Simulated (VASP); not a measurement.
TaN: single point with PBEsol

Crystal: TaN.

```
Ta N
1.0
     5.18332    0.00000    0.00000
    -2.59166    4.48889    0.00000
     0.00000    0.00000    2.89935
Ta N
3 3
Direct
  0.00000 0.00000 0.00000
  0.33333 0.66667 0.50000
  0.66667 0.33333 0.50000
  0.50000 0.00000 0.00000
  0.50000 0.50000 0.00000
  0.00000 0.50000 0.00000
```

| Item | Value |
| --- | --- |
| Program | VASP 6.6.1 |
| Task | single point |
| Functional | PBEsol |
| Potentials or basis | VASP PAW PBE potentials, release 64 (Ta_sv_GW, N) |
| Cutoff | 700 eV |
| k mesh | 12 × 12 × 12 |
| Occupations | gaussian, width 0.1 eV |
| Spin | no spin polarisation |

The pressure is 3.1 GPa and the band gap on the k mesh is zero (bands 27 and 28 overlap by 2.21 eV).

Stress tensor (GPa, compression positive):
```
3.04 0.00 0.00
0.00 3.04 0.00
0.00 0.00 3.24
```

Levels at points of the mesh, in eV from the Fermi level:
```csv
k point,band 24,band 25,band 26,band 27,band 28,band 29,band 30,band 31
"(0.00, 0.00, 0.00)",-3.06,-2.56,-2.15,-1.32,-1.32,0.79,0.79,1.16
"(0.50, 0.00, 0.00)",-3.48,-2.96,-1.75,-0.75,1.30,1.82,1.84,2.29
"(0.00, 0.00, 0.50)",-3.16,-3.16,-1.98,0.84,0.84,1.48,1.71,2.52
"(0.50, 0.00, 0.50)",-3.46,-3.18,-2.19,-1.28,1.02,1.34,3.10,3.43
```

Run time: 5.6 min on 1 thread of Intel(R) Xeon(R) 6975P-C (Granite Rapids) (shared host), peak memory 0.54 GiB.

Caveat: the cell stands under pressure; the PAW data sets were made with another functional, which shifts forces and pressure a little; spin-orbit coupling is left out, which moves the levels of the heavy elements.
